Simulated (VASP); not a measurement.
**Hg2H3F: relaxation of cell and atoms with PBE**

The system is Hg2H3F.

```
Hg H F
1.0
     3.49797    2.01955    2.48368
    -3.49797    2.01955    2.48368
     0.00000   -4.03911    2.48368
Hg H F
2 3 1
Direct
  0.77080 0.77080 0.77080
  0.22920 0.22920 0.22920
  0.00000 0.50000 0.00000
  0.00000 0.00000 0.50000
  0.50000 0.00000 0.00000
  0.50000 0.50000 0.50000
```

The cell was generated, and may not be a known phase.

```yaml
Program: VASP 6.6.1
Task: relaxation of cell and atoms
Functional: PBE
Potentials_or_basis: VASP PAW PBE potentials, release 64 (Hg, H, F)
Cutoff: 600 eV
k_mesh: 3 × 3 × 3
Occupations: gaussian, width 0.15 eV
Spin: no spin polarisation
Dipole_correction: no
Further_INCAR_settings: ALGO = Normal; EDIFF = 1e-07; IBRION = 2; EDIFFG = -0.08; NSW = 36; ISIF = 3
```

```yaml
Relaxed_volume: 15.12 Å³/atom
Relaxed_cell: a = 4.495 Å, b = 4.495 Å, c = 4.495 Å, α = 88.42°, β = 88.42°, γ = 88.42°
Space_group_after_relaxing_to_0.1_Å: R-3m (No. 166)
Energy_gained_by_relaxing: 262.1 meV/atom
Ionic_steps: 9
Pressure_after_relaxing: 0.0 GPa
Largest_force_after_relaxing: 0.053 eV/Å
Band_gap_on_the_k_mesh: 0.26 eV (least direct gap 0.62 eV)
```

Forces in eV/Å, atoms in the order of the input:
```
Hg   0.000  0.000 -0.053
Hg   0.000  0.000  0.053
H    0.000  0.000  0.000
H    0.000  0.000  0.000
H    0.000  0.000  0.000
F    0.000  0.000  0.000
```

Stress tensor (GPa, compression positive):
```
-0.25  0.00  0.00
 0.00 -0.25  0.00
 0.00  0.00  0.37
```

Step by step:
```csv
step,energy change (eV),largest force (eV/Å),pressure (GPa),volume (Å³)
1,0.0000,3.7210,0.99,105.27
2,-1.2393,0.1342,-5.33,106.19
3,-1.2428,0.1715,-5.35,106.20
4,-1.4970,0.2094,-2.99,97.42
5,-1.5587,0.2633,-0.77,92.13
6,-1.5598,0.2748,-0.34,91.28
7,-1.5597,0.2708,-0.49,91.56
8,-1.5699,0.1559,-0.26,91.09
9,-1.5724,0.0532,-0.04,90.73
```

Final structure:
```
Hg H F
1.0
     3.13431    1.80959    2.66601
    -3.13431    1.80959    2.66601
     0.00000   -3.61919    2.66601
Hg H F
2 3 1
Direct
  0.79367 0.79367 0.79367
  0.20633 0.20633 0.20633
  0.00000 0.50000 0.00000
  0.00000 0.00000 0.50000
  0.50000 0.00000 0.00000
  0.50000 0.50000 0.50000
```

Levels at points of the mesh, in eV from the valence-band top:
```tsv
k point	band 15	band 16	band 17	band 18	band 19	band 20
(0.00, 0.00, 0.00)	-1.54	-0.31	-0.31	1.87	6.22	7.61
```

Run time: 2.9 min on 1 thread of Intel Xeon 8481C, on a shared host, peak memory 0.25 GiB.

Caveat: the k points lie up to 0.47 Å⁻¹ apart in the final cell; spin-orbit coupling is left out, which moves the levels of the heavy elements; the relaxation stopped at a loose force limit of 0.08 eV/Å, so its end isn't a converged minimum. A k mesh can miss the band edges.
